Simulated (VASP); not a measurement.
# C (Fmmm) in VASP: notebook

Runs on C. Level: PBE+D3(BJ). Tasks: single point.

Program: VASP 6.6.1. These are calculated values, not measurements. Logs are shortened: lines on timing, memory, paths and dates and some standing lists are left out, and cuts for length are marked.

**1. The cell of the first run**

The structure is orthorhombic, space group Fmmm (No. 69). The conventional cell has a = 2.498 Å, b = 4.324 Å, c = 6.885 Å, α = 90.00°, β = 90.00°, γ = 90.00°. Within 1.9 Å of C (site symmetry m2m) lie 3 C at 1.44 Å.

**2. Single point, PBE+D3(BJ) (9.30 Å³/atom)**

File INCAR:

```
  PREC = Accurate
  ENCUT = 520
  EDIFF = 1E-7
  ISMEAR = 0
  SIGMA = 0.03
  LREAL = False
  LASPH = True
  NELM = 100
  ALGO = Normal
  ISIF = 2
  LWAVE = False
  LCHARG = True
  GGA = PE
  IVDW = 12
  LELF = True
  LVHAR = True
  NBANDS = 11
```

File KPOINTS:

```
Automatic mesh
0
Gamma
  18 18 18
```

File POSCAR:

```
C
1.0
    0.0000000000      2.1621849493      3.4425960629
    1.2490042705      0.0000000000      3.4425960629
    1.2490042705      2.1621849493      0.0000000000
C
2
Direct
    0.1666966007      0.8333033993      0.1666966007
    0.8333033993      0.1666966007      0.8333033993
```

Potentials or basis: VASP PAW PBE potentials, release 64 (C).

Started as:

```bash
$ cat potpaw_PBE.64/C/POTCAR > POTCAR
$ mpirun -np 1 vasp_std > vasp.out
```

OUTCAR:

```text
PREC = Accurate
   ENCUT = 520
   EDIFF = 1E-7
   ISMEAR = 0
   LREAL = False
   LASPH = True
   NELM = 100
   ISIF = 2
   GGA = PE
   IVDW = 12
 IVDW          = 12

 ion  position               nearest neighbor table
   1  0.167  0.833  0.167-   2 1.44   2 1.44   2 1.44
   2  0.833  0.167  0.833-   1 1.44   1 1.44   1 1.44

  LATTYP: Found a face centered orthorhombic cell.
 ALAT       =     2.4980085410
 B/A-ratio  =     1.7311269468
 C/A-ratio  =     2.7562724518

  Lattice vectors:

 A1 = (   0.0000000000,   2.1621849493,   3.4425960629)
 A2 = (   1.2490042705,   0.0000000000,   3.4425960629)
 A3 = (   1.2490042705,   2.1621849493,   0.0000000000)

Analysis of symmetry for initial positions (statically):
=====================================================================
 Subroutine PRICEL returns:
 Original cell was already a primitive cell.

 Routine SETGRP: Setting up the symmetry group for a
 face centered orthorhombic supercell.

 Subroutine GETGRP returns: Found  8 space group operations
 (whereof  8 operations were pure point group operations)
 out of a pool of  8 trial point group operations.

The static configuration has the point symmetry D_2h.

Analysis of symmetry for dynamics (positions and initial velocities):
=====================================================================
 Subroutine PRICEL returns:
 Original cell was already a primitive cell.

 Routine SETGRP: Setting up the symmetry group for a
 face centered orthorhombic supercell.

 Subroutine GETGRP returns: Found  8 space group operations
 (whereof  8 operations were pure point group operations)
 out of a pool of  8 trial point group operations.

The dynamic configuration has the point symmetry D_2h.

 Subroutine INISYM returns: Found  8 space group operations
 (whereof  8 operations are pure point group operations),
 and found     1 'primitive' translations

----------------------------------------------------------------------------------------

                                     Primitive cell

  volume of cell :      18.5940

  direct lattice vectors                    reciprocal lattice vectors
     0.000000000  2.162184949  3.442596063    -0.400318887  0.231247563  0.145239230
     1.249004270  0.000000000  3.442596063     0.400318887 -0.231247563  0.145239230
     1.249004270  2.162184949  0.000000000     0.400318887  0.231247563 -0.145239230

  length of vectors
     4.065281221  3.662168664  2.497009296     0.484587537  0.484587537  0.484587537

  position of ions in fractional coordinates (direct lattice)
     0.166696601  0.833303399  0.166696601
     0.833303399  0.166696601  0.833303399

  ion indices of the primitive-cell ions
   primitive index   ion index
                 1           1
                 2           2

----------------------------------------------------------------------------------------

 KPOINTS: Automatic mesh

Automatic generation of k-mesh.
 Grid dimensions read from file:
 generate k-points for:   18   18   18

 Generating k-lattice:

  Cartesian coordinates                     Fractional coordinates (reciprocal lattice)
    -0.022239938  0.012847087  0.008068846     0.055555556  0.000000000  0.000000000
     0.022239938 -0.012847087  0.008068846     0.000000000  0.055555556 -0.000000000
     0.022239938  0.012847087 -0.008068846     0.000000000 -0.000000000  0.055555556

  Length of vectors
     0.026921530  0.026921530  0.026921530

  Shift w.r.t. Gamma in fractional coordinates (k-lattice)
     0.000000000  0.000000000  0.000000000

 Subroutine IBZKPT returns following result:
 ===========================================

 Found    865 irreducible k-points:

 Following reciprocal coordinates:
            Coordinates               Weight
  0.000000  0.000000  0.000000      1.000000
  0.055556 -0.000000 -0.000000      8.000000
  0.111111 -0.000000 -0.000000      8.000000
  0.166667 -0.000000  0.000000      8.000000
  0.222222 -0.000000  0.000000      8.000000
  0.277778 -0.000000 -0.000000      8.000000
[... 16 lines left out ...]
 -0.277778  0.055556  0.000000      8.000000
 -0.222222  0.055556  0.000000      8.000000
 [... further k-points ...]
   k-points           NKPTS =    865   k-points in BZ     NKDIM =    865   number of bands    NBANDS=     11
   number of dos      NEDOS =    301   number of ions     NIONS =      2
   total plane-waves  NPLWV =  16800
   dimension x,y,z NGX =    30 NGY =   28 NGZ =   20
   dimension x,y,z NGXF=    60 NGYF=   56 NGZF=   40
   ions per type =               2
   NGX,Y,Z   is equivalent  to a cutoff of  12.27, 12.71, 13.32 a.u.
   NGXF,Y,Z  is equivalent  to a cutoff of  24.54, 25.42, 26.63 a.u.
 SYSTEM =  unknown system
   PREC   = accura    normal or accurate (medium, high low for compatibility)
   ISTART =      0    job   : 0-new  1-cont  2-samecut
   ICHARG =      2    charge: 1-file 2-atom 10-const
   ISPIN  =      1    spin polarized calculation?
   LNONCOLLINEAR =      F non collinear calculations
   LSORBIT =      F    spin-orbit coupling
   LASPH  =      T    aspherical Exc in radial PAW
   ENCUT  =  520.0 eV  38.22 Ry    6.18 a.u.   7.56  6.81  4.64*2*pi/ulx,y,z
   NELM   =    100;   NELMIN=  2; NELMDL= -5     # of ELM steps
   EDIFF  = 0.1E-06   stopping-criterion for ELM
   LREAL  =      F    real-space projection
   EDIFFG = 0.1E-05   stopping-criterion for IOM
   NSW    =      0    number of steps for IOM
   IBRION =     -1    ionic relax: 0-MD 1-quasi-New 2-CG
   NFREE  =      0    steps in history (QN), initial steepest desc. (CG)
   ISIF   =      2    stress and relaxation
   ISYM   =      2    0-nonsym 1-usesym 2-fastsym
   POTIM  = 0.5000    time-step for ionic-motion
   TEBEG  =    0.0;   TEEND  =   0.0 temperature during run
   PSTRESS=    0.0 pullay stress
   NELECT =       8.0000    total number of electrons
   NUPDOWN=      -1.0000    fix difference up-down
   EMIN   =  10.00;   EMAX   =-10.00  energy-range for DOS
   EFERMI =   0.00;   METHOD = LEGACY
   ISMEAR =     0;   SIGMA  =   0.03  broadening in eV -4-tet -1-fermi 0-gaus
   EFERMI_NEDOS =   21; number of points for ismear=-14 and -15
   IALGO  =     38    algorithm
   IMIX   =      4    mixing-type and parameters
     AMIX     =   0.40;   BMIX     =  1.00
     AMIX_MAG =   1.60;   BMIX_MAG =  1.00
  volume/ion in A,a.u.               =       9.30        62.74
  Fermi-wavevector in a.u.,A,eV,Ry     =   1.235892  2.335497 20.781937  1.527429
  Thomas-Fermi vector in A             =   2.370523
   LORBIT       =      0    0 simple, 1 ext, 2 COOP (PROOUT), +10 PAW based schemes
   GGA     = PE    functional components
   LHFCALC =     F    Hartree Fock is set to
   AEXX    =    0.0000 exact exchange contribution
   IVDW    =    12    specifies the selected vdW correction
   LEPSILON=     F    determine dielectric tensor
   LRPA    =     F    only Hartree local field effects (RPA)
 non-spin polarized calculation
 Gauss-broadening in eV      SIGMA  =   0.03
  energy-cutoff  :      520.00
  volume of cell :       18.59
 maximum number of plane-waves:       514
   NGX = 15   NGY = 13   NGZ =  9

 number of electron       8.0000000 magnetization

 Free energy of the ion-electron system (eV)
  ---------------------------------------------------
  ext. energy  EPLUGINS =         0.00000000
  ---------------------------------------------------
  free energy    TOTEN  =       -18.40954229 eV

  energy without entropy =      -18.40953595  energy(sigma->0) =      -18.40953912

 E-fermi :   4.2285     XC(G=0): -10.0665

 val. band max:        4.1943350492   @ k =  -0.2778   0.0556   0.3333
 cond. band min:       4.2626967707   @ k =  -0.2222   0.1111   0.3333
 fundamental gap:      0.0683617215
 Fermi energy:         4.2285155628

 k-point     1 :       0.0000    0.0000    0.0000
  band No.  band energies     occupation
      1     -15.0922      2.00000
      2      -2.1854      2.00000
      3       1.1994      2.00000
      4       1.2109      2.00000
      5       8.4599      0.00000
      6      12.3032      0.00000
      7      12.3599      0.00000
      8      15.1592      0.00000
      9      15.9543      0.00000
     10      26.3583      0.00000
     11      28.8674      0.00000

 k-point     2 :       0.0556   -0.0000   -0.0000
  band No.  band energies     occupation
      1     -15.0185      2.00000
      2      -2.1205      2.00000
      3       0.9162      2.00000
      4       1.0524      2.00000
      5       8.5827      0.00000
      6      12.3784      0.00000
      7      12.6238      0.00000
      8      14.9039      0.00000
      9      16.0977      0.00000
     10      26.5934      0.00000
     11      28.2893      0.00000

 k-point     3 :       0.1111   -0.0000   -0.0000
  band No.  band energies     occupation
      1     -14.7980      2.00000
      2      -1.9255      2.00000
      3       0.1159      2.00000
      4       0.6531      2.00000
      5       8.9488      0.00000
      6      12.4051      0.00000
      7      13.4764      0.00000
      8      14.1797      0.00000
      9      16.5635      0.00000
     10      26.6980      0.00000
     11      27.2861      0.00000
[... 267 lines left out ...]
 k-point    23 :      -0.2778    0.0556    0.0000
  band No.  band energies     occupation
      1     -12.5240      2.00000
      2      -5.2296      2.00000
      3      -1.4418      2.00000
      4       0.3521      2.00000
      5       8.7007      0.00000
      6      11.5318      0.00000
      7      12.2080      0.00000
      8      19.9253      0.00000
      9      20.3231      0.00000
     10      21.4683      0.00000
     11      26.3373      0.00000

 k-point    24 :      -0.2222    0.0556    0.0000
  band No.  band energies     occupation
      1     -13.3001      2.00000
      2      -3.7952      2.00000
      3      -0.9925      2.00000
      4      -0.3577      2.00000
      5      10.1884      0.00000
      6      10.9353      0.00000
      7      11.9014      0.00000
      8      18.1098      0.00000
      9      19.5665      0.00000
     10      22.1423      0.00000
     11      27.0287      0.00000

 [... further k-points ...]

------------------------ aborting loop because EDIFF is reached ----------------------------------------

 Edisp (eV)   -0.30079

 E8    (eV) :    -0.0850

  FORCE on cell =-STRESS in cart. coord.  units (eV):
  Direction    XX          YY          ZZ          XY          YZ          ZX
  --------------------------------------------------------------------------------------
  -------------------------------------------------------------------------------------
  Total      -1.74069    -1.73634    -0.04265    -0.00000     0.00000     0.00000
  in kB    -149.98925  -149.61371    -3.67506    -0.00000     0.00000     0.00000
  external pressure =     -101.09 kB  Pullay stress =        0.00 kB

 VOLUME and BASIS-vectors are now :
 -----------------------------------------------------------------------------
  energy-cutoff  :      520.00
  volume of cell :       18.59
      direct lattice vectors                 reciprocal lattice vectors
     0.000000000  2.162184949  3.442596063    -0.400318887  0.231247563  0.145239230
     1.249004270  0.000000000  3.442596063     0.400318887 -0.231247563  0.145239230
     1.249004270  2.162184949  0.000000000     0.400318887  0.231247563 -0.145239230

 POSITION                                       TOTAL-FORCE (eV/Angst)
 -----------------------------------------------------------------------------------
      1.24900      0.72086      3.44260         0.000000     -0.003141      0.000000
      1.24900      3.60351      3.44260         0.000000      0.003141      0.000000
 -----------------------------------------------------------------------------------
    total drift:                                0.000000      0.000000     -0.000000

  FREE ENERGIE OF THE ION-ELECTRON SYSTEM (eV)
  ---------------------------------------------------
  free  energy   TOTEN  =       -18.7103292406 eV

  energy  without entropy=      -18.7103229002  energy(sigma->0) =      -18.71032607
```

It took 3.5 min on 1 thread of Intel Xeon Platinum 8259CL at 2.50GHz (Skylake/Cascade Lake), shared host; peak memory 0.27 GiB.

What came out:

```yaml
Free_energy: -18.7103 eV
Pressure: -10.1 GPa
Largest_force: 0.003 eV/Å
Dispersion_energy_per_atom: -0.150 eV
```

Forces on the atoms (eV/Å):
```
C    0.000 -0.003  0.000
C    0.000  0.003  0.000
```

Stress tensor (GPa, compression positive):
```
-15.00   0.00   0.00
  0.00 -14.96   0.00
  0.00   0.00  -0.37
```

Caveat: the stress differs along the axes, from -15 to -0 GPa.

**3. Single point, PBE+D3(BJ) (9.30 Å³/atom)**

File INCAR:

```
PREC     = Accurate       # precision mode
ENCUT    = 520            # plane-wave cutoff, eV
EDIFF    = 1E-6           # SCF threshold, eV
ISMEAR   = 0              # smearing method
SIGMA    = 0.03           # smearing width, eV
LREAL    = False          # projectors in reciprocal space
LASPH    = True           # aspherical terms in the spheres
NELM     = 60             # most SCF steps
ALGO     = Normal         # electronic algorithm
ISIF     = 2              # what is computed and relaxed
LWAVE    = False          # write WAVECAR
LCHARG   = False          # write CHGCAR
GGA      = PE             # functional
IVDW     = 12             # dispersion correction
NBANDS   = 11             # bands
```

File KPOINTS:

```
regular mesh
0
Gamma
  18 18 18
```

File POSCAR:

```
C
1.0
    0.0000000000      2.0348857241      3.5486443442
    1.2874795239      0.0000000000      3.5486443442
    1.2874795239      2.0348857241      0.0000000000
C
2
Direct
    0.1666966007      0.8333033993      0.1666966007
    0.8333033993      0.1666966007      0.8333033993
```

Potentials or basis: VASP PAW PBE potentials, release 64 (C).

Started as:

```bash
$ cat potpaw_PBE.64/C/POTCAR > POTCAR
$ mpirun -np 1 vasp_std > vasp.out
```

Run time: 3.2 min. Hardware: 1 thread of Intel Xeon Platinum 8259CL at 2.50GHz (Skylake/Cascade Lake), shared host; peak memory 0.26 GiB.

Results (log left out):

- Free energy: -18.5165 eV
- Pressure: 4.2 GPa
- Largest force: 1.354 eV/Å
- Dispersion energy per atom: -0.145 eV

Forces in eV/Å, atoms in the order of the input:
```
C    0.000  1.354  0.000
C    0.000 -1.354  0.000
```

Stress tensor (GPa, compression positive):
```
-33.24   0.00   0.00
  0.00  47.09   0.00
  0.00   0.00  -1.23
```

Caveat: the stress differs along the axes, from -33 to 47 GPa; forces of over 1 eV/Å act on the atoms, so gaps and moduli don't describe the material at rest.
